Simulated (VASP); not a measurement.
Write the native input for VASP 6.6.1 that does the following.

```
Task                   : single point
Functional             : LDA
Potentials or basis    : VASP PAW LDA potentials, release 64 (C)
Cutoff                 : 520 eV
k mesh                 : 21 × 21 × 1
Occupations            : gaussian, width 0.1 eV
Spin                   : no spin polarisation
Dipole correction      : yes
Further INCAR settings : ALGO = Normal; EDIFF = 1e-06; NBANDS = 11; NELMDL = -8
```

The structure of C lies in POSCAR:

```
C
1.0
    2.2630000000      0.0000000000      0.0000000000
   -1.1315000000      1.9598154888      0.0000000000
    0.0000000000      0.0000000000     28.0000000000
C
2
Direct
    0.3333333333      0.6666666667      0.5025535714
    0.6666666667      0.3333333333      0.4974464286
```

One way to write it, as run:

INCAR

```
PREC = Accurate
ENCUT = 520
EDIFF = 1E-6
ISMEAR = 0
SIGMA = 0.1
LREAL = F
LASPH = T
NELM = 120
ALGO = Normal
ISIF = 2
LWAVE = F
LCHARG = F
LDIPOL = T
IDIPOL = 3
DIPOL = 0.5 0.5 0.500
GGA = CA
NBANDS = 11
GGA_COMPAT = F
NELMDL = -8
```

KPOINTS

```
Automatic mesh
0
Gamma
  21 21 1
```

Potentials or basis: VASP PAW LDA potentials, release 64 (C).

Run with:

```console
$ cat potpaw_LDA.64/C/POTCAR > POTCAR
$ mpirun -np 1 vasp_std > vasp.out
```

It gave:

```yaml
Largest_force: 2.152 eV/Å
Band_gap_on_the_k_mesh: zero (filled and empty bands touch)
```

Run time: 2.2 min on 1 thread of Intel Xeon 8259CL (shared host), peak memory 0.21 GiB.
